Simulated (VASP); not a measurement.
# NiSb in VASP: further runs

The runs below take NiSb through single point, relaxation of cell and atoms, with PBE, BLYP, PBEsol.

Everything below comes from runs of VASP 6.6.1. Logs are shortened: lines on timing, memory, paths and dates and some standing lists are left out, and cuts for length are marked.

## Step 1: The cell of the first run

It takes space group P6_3/mmc (No. 194, hexagonal). The conventional cell has a = 3.928 Å, b = 3.928 Å, c = 5.120 Å, α = 90.00°, β = 90.00°, γ = 120.00°. Within 3.5 Å of Sb (site symmetry -6m2) lie 6 Ni at 2.60 Å and 6 Sb at 3.42 Å. Ni (site symmetry -3m) has 2 Ni at 2.56 Å and 6 Sb at 2.60 Å within 3.4 Å.

## Step 2: Single point, PBE, collinear spin, ferromagnetic start

INCAR

```
PREC = Accurate
ENCUT = 690
EDIFF = 1E-6
ISMEAR = -1
SIGMA = 0.05
LREAL = F
LASPH = T
NELM = 200
ALGO = Normal
ISIF = 2
LWAVE = F
LCHARG = T
ISPIN = 2
MAGMOM = 0 0 1.5 1.5
LORBIT = 11
NUPDOWN = 3.0
LMAXMIX = 4
GGA = PE
LELF = T
LVHAR = T
NBANDS = 45
GGA_COMPAT = F
```

KPOINTS

```
regular mesh
0
Gamma
  7 7 5
```

POSCAR

```
NiSb
1.0
    3.9280000000      0.0000000000      0.0000000000
   -1.9640000000      3.4017477861      0.0000000000
    0.0000000000      0.0000000000      5.1200000000
Sb Ni
2 2
Direct
    0.6666666667      0.3333333333      0.7500000000
    0.3333333333      0.6666666667      0.2500000000
    0.0000000000      0.0000000000      0.5000000000
    0.0000000000      0.0000000000      0.0000000000
```

Potentials or basis: VASP PAW PBE potentials, release 64 (Sb_d_GW, Ni_sv_GW).

On the command line:

```
$ cat potpaw_PBE.64/Sb_d_GW/POTCAR potpaw_PBE.64/Ni_sv_GW/POTCAR > POTCAR
$ mpirun -np 1 vasp_std > vasp.out
```

OUTCAR:

```text
PREC = Accurate
   ENCUT = 690
   EDIFF = 1E-6
   ISMEAR = -1
   LREAL = F
   LASPH = T
   NELM = 200
   ISIF = 2
   ISPIN = 2
   LORBIT = 11
   NUPDOWN = 3.0
   GGA = PE

 ion  position               nearest neighbor table
   1  0.667  0.333  0.750-   3 2.60   4 2.60   3 2.60   4 2.60   3 2.60   4 2.60   2 3.42   2 3.42
                             2 3.42   2 3.42   2 3.42   2 3.42
   2  0.333  0.667  0.250-   3 2.60   4 2.60   3 2.60   4 2.60   3 2.60   4 2.60   1 3.42   1 3.42
                             1 3.42   1 3.42   1 3.42   1 3.42
   3  0.000  0.000  0.500-   4 2.56   4 2.56   1 2.60   2 2.60   1 2.60   2 2.60   1 2.60   2 2.60

   4  0.000  0.000  0.000-   3 2.56   3 2.56   1 2.60   2 2.60   1 2.60   2 2.60   1 2.60   2 2.60

  LATTYP: Found a hexagonal cell.
 ALAT       =     3.9280000000
 C/A-ratio  =     1.3034623218

  Lattice vectors:

 A1 = (   3.9280000000,   0.0000000000,   0.0000000000)
 A2 = (  -1.9640000000,   3.4017477861,   0.0000000000)
 A3 = (   0.0000000000,   0.0000000000,   5.1200000000)

Analysis of symmetry for initial positions (statically):
=====================================================================
 Subroutine PRICEL returns:
 Original cell was already a primitive cell.

 Routine SETGRP: Setting up the symmetry group for a
 hexagonal supercell.

 Subroutine GETGRP returns: Found 24 space group operations
 (whereof 12 operations were pure point group operations)
 out of a pool of 24 trial point group operations.

The static configuration has the point symmetry D_3d.
 The point group associated with its full space group is D_6h.

Analysis of symmetry for dynamics (positions and initial velocities):
=====================================================================
 Subroutine PRICEL returns:
 Original cell was already a primitive cell.

 Routine SETGRP: Setting up the symmetry group for a
 hexagonal supercell.

 Subroutine GETGRP returns: Found 24 space group operations
 (whereof 12 operations were pure point group operations)
 out of a pool of 24 trial point group operations.

The dynamic configuration has the point symmetry D_3d.
 The point group associated with its full space group is D_6h.

Analysis of structural, dynamic, and magnetic symmetry:
=====================================================================
 Subroutine PRICEL returns:
 Original cell was already a primitive cell.

 Routine SETGRP: Setting up the symmetry group for a
 hexagonal supercell.

 Subroutine GETGRP returns: Found 24 space group operations
 (whereof 12 operations were pure point group operations)
 out of a pool of 24 trial point group operations.

The overall configuration has the point symmetry D_3d.
 The point group associated with its full space group is D_6h.

 Subroutine INISYM returns: Found 24 space group operations
 (whereof 12 operations are pure point group operations),
 and found     1 'primitive' translations

----------------------------------------------------------------------------------------

                                     Primitive cell

  volume of cell :      68.4138

  direct lattice vectors                    reciprocal lattice vectors
     3.928000000  0.000000000  0.000000000     0.254582485  0.146983266  0.000000000
    -1.964000000  3.401747786  0.000000000     0.000000000  0.293966532  0.000000000
     0.000000000  0.000000000  5.120000000     0.000000000  0.000000000  0.195312500

  length of vectors
     3.928000000  3.928000000  5.120000000     0.293966532  0.293966532  0.195312500

  position of ions in fractional coordinates (direct lattice)
     0.666666667  0.333333333  0.750000000
     0.333333333  0.666666667  0.250000000
     0.000000000  0.000000000  0.500000000
     0.000000000  0.000000000  0.000000000

  ion indices of the primitive-cell ions
   primitive index   ion index
                 1           1
                 2           2
                 3           3
                 4           4
[... 21 lines left out ...]

 Subroutine IBZKPT returns following result:
 ===========================================

 Found     24 irreducible k-points:

 Following reciprocal coordinates:
            Coordinates               Weight
  0.000000  0.000000  0.000000      1.000000
  0.142857 -0.000000  0.000000      6.000000
  0.285714 -0.000000  0.000000      6.000000
  0.428571  0.000000  0.000000      6.000000
  0.142857  0.142857  0.000000      6.000000
  0.285714  0.142857  0.000000     12.000000
[... 16 lines left out ...]
  0.428571  0.142857  0.400000     12.000000
  0.285714  0.285714  0.400000     12.000000
   k-points           NKPTS =     24   k-points in BZ     NKDIM =     24   number of bands    NBANDS=     45
   number of dos      NEDOS =    301   number of ions     NIONS =      4
   total plane-waves  NPLWV =  62208
   dimension x,y,z NGX =    36 NGY =   36 NGZ =   48
   dimension x,y,z NGXF=    72 NGYF=   72 NGZF=   96
   ions per type =               2   2
   NGX,Y,Z   is equivalent  to a cutoff of  15.24, 15.24, 15.59 a.u.
   NGXF,Y,Z  is equivalent  to a cutoff of  30.47, 30.47, 31.17 a.u.
 SYSTEM =  unknown system
   PREC   = accura    normal or accurate (medium, high low for compatibility)
   ISTART =      0    job   : 0-new  1-cont  2-samecut
   ICHARG =      2    charge: 1-file 2-atom 10-const
   ISPIN  =      2    spin polarized calculation?
   LNONCOLLINEAR =      F non collinear calculations
   LSORBIT =      F    spin-orbit coupling
   LASPH  =      T    aspherical Exc in radial PAW
   ENCUT  =  690.0 eV  50.71 Ry    7.12 a.u.   8.41  8.41 10.97*2*pi/ulx,y,z
   NELM   =    200;   NELMIN=  2; NELMDL= -5     # of ELM steps
   EDIFF  = 0.1E-05   stopping-criterion for ELM
   LREAL  =      F    real-space projection
   EDIFFG = 0.1E-04   stopping-criterion for IOM
   NSW    =      0    number of steps for IOM
   IBRION =     -1    ionic relax: 0-MD 1-quasi-New 2-CG
   NFREE  =      0    steps in history (QN), initial steepest desc. (CG)
   ISIF   =      2    stress and relaxation
   ISYM   =      2    0-nonsym 1-usesym 2-fastsym
   POTIM  = 0.5000    time-step for ionic-motion
   TEBEG  =    0.0;   TEEND  =   0.0 temperature during run
   PSTRESS=    0.0 pullay stress
   NELECT =      66.0000    total number of electrons
   NUPDOWN=       3.0000    fix difference up-down
   EMIN   =  10.00;   EMAX   =-10.00  energy-range for DOS
   EFERMI =   0.00;   METHOD = LEGACY
   ISMEAR =    -1;   SIGMA  =   0.05  broadening in eV -4-tet -1-fermi 0-gaus
   EFERMI_NEDOS =   21; number of points for ismear=-14 and -15
   IALGO  =     38    algorithm
   IMIX   =      4    mixing-type and parameters
     AMIX     =   0.40;   BMIX     =  1.00
     AMIX_MAG =   1.60;   BMIX_MAG =  1.00
  volume/ion in A,a.u.               =      17.10       115.42
  Fermi-wavevector in a.u.,A,eV,Ry     =   1.617614  3.056848 35.602036  2.616676
  Thomas-Fermi vector in A             =   2.712011
   LORBIT       =     11    0 simple, 1 ext, 2 COOP (PROOUT), +10 PAW based schemes
   GGA     = PE    functional components
   LHFCALC =     F    Hartree Fock is set to
   AEXX    =    0.0000 exact exchange contribution
   IVDW    =     0    specifies the selected vdW correction
   LEPSILON=     F    determine dielectric tensor
   LRPA    =     F    only Hartree local field effects (RPA)
 spin polarized calculation
  energy-cutoff  :      690.00
  volume of cell :       68.41
 maximum number of plane-waves:      2848
 NGX is ok and might be reduce to    36

 number of electron      66.0000041 magnetization       3.0000003

 Free energy of the ion-electron system (eV)
  ---------------------------------------------------
  ext. energy  EPLUGINS =         0.00000000
  ---------------------------------------------------
  free energy    TOTEN  =       -20.49970239 eV

  energy without entropy =      -20.48225041  energy(sigma->0) =      -20.49097640

 E-fermi :   6.7993     XC(G=0): -12.0529

 val. band max:        9.0838150678   @ k =   0.1429  -0.0000   0.0000
 cond. band min:       6.8191698652   @ k =   0.2857   0.2857   0.2000
 fundamental gap:     -2.2646452026
 Fermi energy:         9.2730873170

 spin component 1

 k-point     1 :       0.0000    0.0000    0.0000
  band No.  band energies     occupation
      1     -96.4418      1.00000
      2     -96.4346      1.00000
      3     -56.9328      1.00000
      4     -56.8484      1.00000
      5     -56.8084      1.00000
      6     -56.8084      1.00000
[... 1141 lines left out ...]
     44      18.0689      0.00000
     45      18.7294      0.00000
 Fermi energy:         6.7993225471

 spin component 2

 k-point     1 :       0.0000    0.0000    0.0000
  band No.  band energies     occupation
      1     -95.3947      1.00000
      2     -95.3872      1.00000
      3     -55.8622      1.00000
      4     -55.8158      1.00000
      5     -55.8158      1.00000
      6     -55.8078      1.00000
[... 1141 lines left out ...]
     44      18.4856      0.00000
     45      19.1423      0.00000

------------------------ aborting loop because EDIFF is reached ----------------------------------------

  FORCE on cell =-STRESS in cart. coord.  units (eV):
  Direction    XX          YY          ZZ          XY          YZ          ZX
  --------------------------------------------------------------------------------------
  -------------------------------------------------------------------------------------
  Total        5.1970589      5.1970589      4.0474284      0.0000000     -0.0000000      0.0000000
  in kB      121.7095532    121.7095532     94.7864385      0.0000000     -0.0000000      0.0000000
  external PRESSURE =     112.7351816 kB  Pullay stress =       0.0000000 kB

 VOLUME and BASIS-vectors are now :
 -----------------------------------------------------------------------------
  energy-cutoff  :      690.00
  volume of cell :       68.41
      direct lattice vectors                 reciprocal lattice vectors
     3.928000000  0.000000000  0.000000000     0.254582485  0.146983266  0.000000000
    -1.964000000  3.401747786  0.000000000     0.000000000  0.293966532  0.000000000
     0.000000000  0.000000000  5.120000000     0.000000000  0.000000000  0.195312500

 POSITION                                       TOTAL-FORCE (eV/Angst)
 -----------------------------------------------------------------------------------
      1.96400      1.13392      3.84000        -0.000000     -0.000000      0.000000
     -0.00000      2.26783      1.28000         0.000000      0.000000      0.000000
      0.00000      0.00000      2.56000         0.000000      0.000000      0.000000
      0.00000      0.00000      0.00000        -0.000000      0.000000      0.000000
 -----------------------------------------------------------------------------------
    total drift:                               -0.000001      0.000000     -0.000000

  FREE ENERGIE OF THE ION-ELECTRON SYSTEM (eV)
  ---------------------------------------------------
  free  energy   TOTEN  =       -20.4997023892 eV

  energy  without entropy=      -20.4822504119  energy(sigma->0) =      -20.49097640

 total charge

# of ion       s       p       d       f       tot
--------------------------------------------------
    1        1.268   1.473  10.073   0.029  12.844
    2        1.268   1.473  10.073   0.029  12.844
    3        2.224   6.292   7.863   0.003  16.383
    4        2.224   6.292   7.863   0.003  16.383
--------------------------------------------------
tot          6.985  15.532  35.871   0.064  58.452

 magnetization (x)

# of ion       s       p       d       f       tot
--------------------------------------------------
    1        0.080   0.241   0.021   0.003   0.345
    2        0.080   0.241   0.021   0.003   0.345
    3        0.017   0.056   0.833   0.001   0.907
    4        0.017   0.056   0.833   0.001   0.907
--------------------------------------------------
tot          0.193   0.593   1.709   0.008   2.502
```

Wall time 16 min (1 thread of AMD EPYC 7R13 (Zen 3), shared host); peak memory 0.38 GiB.

What came out:

```
Free energy                                           : -20.4997 eV
Pressure                                              : 11.3 GPa
Net moment                                            : 3.00 μB per cell
Site moments                                          : Sb +0.34; Ni +0.91 μB
Valence electrons inside the program's atomic spheres : Sb 12.84; Ni 16.38
```

Caveat: the cell stands under pressure; spin-orbit coupling is left out, which moves the levels of the heavy elements; the total moment is fixed, so each spin has its own Fermi level and the state may be an excited one.

## Step 3: Relaxation of cell and atoms, BLYP, collinear spin, ferromagnetic start

INCAR

```
  PREC = Accurate
  ENCUT = 600
  EDIFF = 1E-6
  ISMEAR = -1
  SIGMA = 0.05
  LREAL = False
  LASPH = True
  NELM = 150
  ALGO = Normal
  ISIF = 3
  LWAVE = False
  LCHARG = False
  ISPIN = 2
  MAGMOM = 0 0 1 1
  LORBIT = 11
  LMAXMIX = 4
  GGA = B5
  ALDAX = 1.0
  AGGAX = 1.0
  AGGAC = 1.0
  ALDAC = 0.0
  IBRION = 2
  NSW = 60
  EDIFFG = -0.01
```

KPOINTS

```
regular mesh
0
Gamma
  6 6 4
```

POSCAR is that of step 2.

Potentials or basis: VASP PAW PBE potentials, release 64 (Sb, Ni).

On the command line:

```
$ cat potpaw_PBE.64/Sb/POTCAR potpaw_PBE.64/Ni/POTCAR > POTCAR
$ mpirun -np 1 vasp_std > vasp.out
```

Run time: 5.9 min. Hardware: 1 thread of Intel Xeon Platinum 8559C (Emerald Rapids), shared host; peak memory 0.27 GiB.

It converged, with:

| Quantity | Value |
| --- | --- |
| Free energy | -16.7371 eV |
| Relaxed volume | 19.00 Å³/atom |
| Relaxed cell | a = 4.044 Å, b = 4.044 Å, c = 5.365 Å, α = 90.00°, β = 90.00°, γ = 120.00° |
| Space group after relaxing (to 0.1 Å) | P6_3/mmc (No. 194) |
| Energy gained by relaxing | 64.4 meV/atom |
| Ionic steps | 8 |
| Pressure after relaxing | 0.0 GPa |
| Band gap on the k mesh | zero (filled and empty bands overlap) |
| Net moment | 0.00 μB per cell |
| Valence electrons inside the program's atomic spheres | Sb 2.42; Ni 9.28 |

Step by step:
```csv
step,energy change (eV),largest force (eV/Å),pressure (GPa),volume (Å³)
1,0.0000,0.0000,11.88,68.41
2,-0.1526,0.0000,-5.37,81.76
3,-0.2552,0.0000,-0.08,76.04
4,-0.2552,0.0000,0.02,75.88
5,-0.2568,0.0000,0.20,75.88
6,-0.2575,0.0000,0.25,75.88
7,-0.2573,0.0000,-0.26,76.25
8,-0.2575,0.0000,0.00,75.99
```

Final structure:
```cif
data_structure
_symmetry_space_group_name_H-M 'P 1'
_symmetry_Int_Tables_number 1
_cell_length_a 4.0443
_cell_length_b 4.0443
_cell_length_c 5.3651
_cell_angle_alpha 90.000
_cell_angle_beta 90.000
_cell_angle_gamma 120.000
_cell_volume 75.99
loop_
_atom_site_label
_atom_site_type_symbol
_atom_site_fract_x
_atom_site_fract_y
_atom_site_fract_z
_atom_site_occupancy
Sb1 Sb 0.66667 0.33333 0.75000 1
Sb2 Sb 0.33333 0.66667 0.25000 1
Ni1 Ni 0.00000 0.00000 0.50000 1
Ni2 Ni 0.00000 0.00000 0.00000 1
```

Levels at points of the mesh, in eV from the Fermi level:
Spin up:
| k point | band 12 | band 13 | band 14 | band 15 | band 16 | band 17 | band 18 | band 19 |
| --- | --- | --- | --- | --- | --- | --- | --- | --- |
| (0.00, 0.00, 0.00) | -1.17 | -0.07 | 0.66 | 0.66 | 2.33 | 2.33 | 3.44 | 3.47 |
| (0.50, 0.00, 0.00) | -1.59 | -1.36 | -1.23 | -1.17 | -0.46 | 1.01 | 3.49 | 3.68 |
| (0.00, 0.00, 0.50) | -1.76 | -0.08 | -0.08 | 1.91 | 1.91 | 1.91 | 1.91 | 5.04 |
| (0.50, 0.00, 0.50) | -1.62 | -1.54 | -1.54 | 0.31 | 0.31 | 1.47 | 1.47 | 4.78 |
Spin down:
| k point | band 13 | band 14 | band 15 | band 16 | band 17 | band 18 |
| --- | --- | --- | --- | --- | --- | --- |
| (0.00, 0.00, 0.00) | -0.07 | 0.66 | 0.66 | 2.33 | 2.33 | 3.44 |
| (0.50, 0.00, 0.00) | -1.36 | -1.23 | -1.17 | -0.46 | 1.01 | 3.49 |
| (0.00, 0.00, 0.50) | -0.08 | -0.08 | 1.91 | 1.91 | 1.91 | 1.91 |
| (0.50, 0.00, 0.50) | -1.54 | -1.54 | 0.31 | 0.31 | 1.47 | 1.47 |

Caveat: the moments typed at the start vanished in this run; the PAW data sets were made with another functional, which shifts forces and pressure a little; spin-orbit coupling is left out, which moves the levels of the heavy elements. BLYP gives volumes clearly too large for solids.

(Part 1 of 2 ends here.)

The gap in the log of VASP goes by the Fermi energy; the results here count the filled bands.